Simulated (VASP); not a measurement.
Write the native input for VASP 6.6.1 that does the following.

```yaml
Task: single point
Functional: PBE
Dispersion: D3(BJ)
Potentials_or_basis: VASP PAW PBE potentials, release 64 (Mo_sv, Te)
Cutoff: 400 eV
k_mesh: 15 × 15 × 1
Occupations: gaussian, width 0.1 eV
Spin: no spin polarisation
Dipole_correction: yes
Further_INCAR_settings: ALGO = Normal; EDIFF = 1e-06; NBANDS = 20; NELMDL = -8
```

The structure of Te2Mo lies in POSCAR:

```
Te2Mo
1.0
    3.3760000000      0.0000000000      0.0000000000
   -1.6880000000      2.9237017632      0.0000000000
    0.0000000000      0.0000000000     32.0000000000
Mo Te
1 2
Direct
    0.0000000000      0.0000000000      0.5000000000
    0.3333333333      0.6666666667      0.5540937500
    0.6666666667      0.3333333333      0.4459062500
```

The input as run:

INCAR

```
SYSTEM = Te2Mo
PREC = Accurate
ENCUT = 400
EDIFF = 1E-6
ISMEAR = 0
SIGMA = 0.1
LREAL = .False.
LASPH = .True.
NELM = 120
ALGO = Normal
ISIF = 2
LWAVE = .False.
LCHARG = .False.
LDIPOL = .True.
IDIPOL = 3
DIPOL = 0.5 0.5 0.500
GGA = PE
IVDW = 12
NBANDS = 20
GGA_COMPAT = .False.
NELMDL = -8
```

KPOINTS

```
regular mesh
0
Gamma
  15 15 1
  0 0 0
```

Potentials or basis: VASP PAW PBE potentials, release 64 (Mo_sv, Te).

Launch:

```bash
$ cat potpaw_PBE.64/Mo_sv/POTCAR potpaw_PBE.64/Te/POTCAR > POTCAR
$ mpirun -np 1 vasp_std > vasp.out
```

Results of the run:

The largest force is 2.717 eV/Å, the band gap on the k mesh is zero (bands 13 and 14 overlap by 0.13 eV) and the dispersion energy per atom is -0.441 eV.

Caveat: spin-orbit coupling is left out, which moves the levels of the heavy elements.

Run time: 4.6 min on 1 thread of Intel(R) Xeon(R) Processor (Emerald Rapids) (shared host), peak memory 0.41 GiB.
